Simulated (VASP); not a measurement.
Write the native input for VASP 6.6.1 that does the following.

```yaml
Task: single point
Functional: LDA
Potentials_or_basis: VASP PAW LDA potentials, release 64 (Sr_sv, Pb_d)
Cutoff: 500 eV
k_mesh: 2 × 2 × 2
Occupations: fermi-dirac, width 0.01 eV
Spin: no spin polarisation
Dipole_correction: no
Further_INCAR_settings: ALGO = Normal; EDIFF = 1e-06; NBANDS = 30
```

The structure of Sr3Pb lies in POSCAR:

```
Sr3Pb
1.0
    5.4109010000      0.0000000000      0.0000000000
    0.0000000000      5.4109010000      0.0000000000
    0.0000000000      0.0000000000      5.4109010000
Sr Pb
3 1
Direct
    0.5000490494      0.0035708312      0.5002645894
   -0.0046398890      0.5089885965      0.5092377688
    0.4947691947      0.4917445876     -0.0072245082
    0.0041533185     -0.0018200559     -0.0009632026
```

One way to write it, as run:

INCAR

```
SYSTEM = Sr3Pb
  ALGO = Normal
  EDIFF = 1E-6
  ENCUT = 500
  GGA = CA
  GGA_COMPAT = .False.
  ISIF = 2
  ISMEAR = -1
  LASPH = .True.
  LCHARG = .True.
  LELF = .True.
  LREAL = .False.
  LVHAR = .True.
  LWAVE = .False.
  NBANDS = 30
  NELM = 120
  PREC = Accurate
  SIGMA = 0.01
```

KPOINTS

```
k-points
0
Gamma
  2 2 2
  0 0 0
```

Potentials or basis: VASP PAW LDA potentials, release 64 (Sr_sv, Pb_d).

Command:

```bash
$ cat potpaw_LDA.64/Sr_sv/POTCAR potpaw_LDA.64/Pb_d/POTCAR > POTCAR
$ mpirun -np 1 vasp_std > vasp.out
```

It gave:

The pressure is -1.8 GPa. The largest force is 0.268 eV/Å. The band gap on the k mesh is zero (bands 22 and 23 overlap by 0.52 eV).

Caveat: the k points lie up to 0.58 Å⁻¹ apart, too coarse for converged energies and pressures of a metal; spin-orbit coupling is left out, which moves the levels of the heavy elements.

It took 31 s on 1 thread of Intel(R) Xeon(R) Processor (Emerald Rapids), on a shared host, peak memory 0.21 GiB.
